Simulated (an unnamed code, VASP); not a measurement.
KZrN: VASP beside the unnamed code

INCAR

```
PREC = Accurate
ENCUT = 600
EDIFF = 1E-6
ISMEAR = 0
SIGMA = 0.1
LREAL = False
LASPH = True
NELM = 80
ALGO = Normal
ISIF = 3
LWAVE = False
LCHARG = False
GGA = PE
IBRION = 2
NSW = 90
EDIFFG = -0.04
```

The input KPOINTS:

```
Automatic mesh
0
Gamma
  6 6 4
```

The input POSCAR:

```
KZrN
1.0
    4.2600588000      0.0000000000      0.0000000000
   -2.1300294000      3.6893191400      0.0000000000
    0.0000000000      0.0000000000      4.2513874000
K Zr N
1 1 1
Direct
    0.3333333300      0.6666666700      0.5000000000
    0.6666666700      0.3333333300      0.0000000000
    0.0000000000      0.0000000000      0.5000000000
```

Input for the unnamed code:

```yaml
crystal:
  lattice:
    - [4.2600588, 0.0, 0.0]
    - [-2.1300294, 3.68931914, 0.0]
    - [0.0, 0.0, 4.2513874]
  atoms:
    - { symbol: K, position: [0.33333333, 0.66666667, 0.5] }
    - { symbol: Zr, position: [0.66666667, 0.33333333, 0.0] }
    - { symbol: "N", position: [0.0, 0.0, 0.5] }
basis:
  ecutwfc: 420
kpoints:
  mp_grid: { grid: [6, 6, 4] }
hamiltonian:
  xc: pbe
scf:
  occupations: { method: gaussian, width: 0.1 }
  lower_state_search: "off"
output:
  forces: true
  stress: true
  eigenvalues: true
relax:
  adjacent_minimum: "off"
  f_tol: 0.04
  max_steps: 70
  cell: { stress_tol: 0.4 }
```

Change from the starting cell: species swapped into the TbZnSi type (P-6m2, No. 187).

Alike in both runs: task relaxation of cell and atoms; functional PBE; k mesh 6 × 6 × 4; occupations gaussian, width 0.1 eV; no spin polarisation.

|  | VASP | unnamed code |
| --- | --- | --- |
| version | VASP 6.6.1 | unnamed code |
| potentials or method | VASP PAW PBE potentials, release 64 (K_sv, Zr_sv, N), cutoff 600 eV | scalar-relativistic, plane waves, PAW |
| valence electrons in the cell | 26 | 26 |

```csv
,VASP,unnamed code,unnamed code less VASP
"gap on the k mesh at the Fermi level, each at its own relaxed structure (eV)",none,none,-
relaxed volume (Å³/atom),18.03,17.88,-0.145
relaxed length of the cell vector where the two differ most in proportion (Å),4.191,4.179,-0.0120
```

A gap of «none» marks a metal or a gap that the smearing closes.

The k mesh is coarse, so the values compare programs but aren't converged. Noted on VASP's run: the volume moved by over 15 %.

Cost of the runs:

- unnamed code: 16 s of wall time on 1 thread of an Arm Neoverse V2, started by `dft run input.yaml --threads 1 --pin off --max-ram 2560MiB --backend cpu --events-out ev --progress --plain --runs-dir out`.

Each time is that of a single run on a host shared with other jobs, which can slow it. The unnamed code's time covers its whole relaxation, of 7 steps. The unnamed code was a development build.
